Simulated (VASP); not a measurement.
BN, 4 atoms in the cell. The structure is hexagonal, space group P6_3mc (No. 186). The conventional cell has a = 2.536 Å, b = 2.536 Å, c = 4.199 Å, α = 90.00°, β = 90.00°, γ = 120.00°. Within 2.1 Å of B (site symmetry 3m) lie 4 N at 1.56 to 1.57 Å. N (site symmetry 3m) has 4 B at 1.56 to 1.57 Å within 2.1 Å. 

```yaml
Program: VASP 6.6.1
Task: electric field gradients
Functional: PBE
Potentials_or_basis: VASP PAW PBE potentials, release 64 (B, N)
Cutoff: 520 eV
k_mesh: 12 × 12 × 6
Occupations: fermi-dirac, width 0.01 eV
Spin: no spin polarisation
Dipole_correction: no
Further_INCAR_settings: ALGO = Normal; EDIFF = 1e-08; NBANDS = 16
```

Potentials or basis: VASP PAW PBE potentials, release 64 (B, N).

Launch:

```sh
$ cat potpaw_PBE.64/B/POTCAR potpaw_PBE.64/N/POTCAR > POTCAR
$ mpirun -np 1 vasp_std > vasp.out
```

Hardware: 1 thread of Intel Xeon 8481C, with other jobs on the host.

How long does it take, and how much memory?

It took 26 s on 1 thread of Intel Xeon 8481C (shared host), peak memory 0.14 GiB. Counts: scf iterations 15, k points 76.
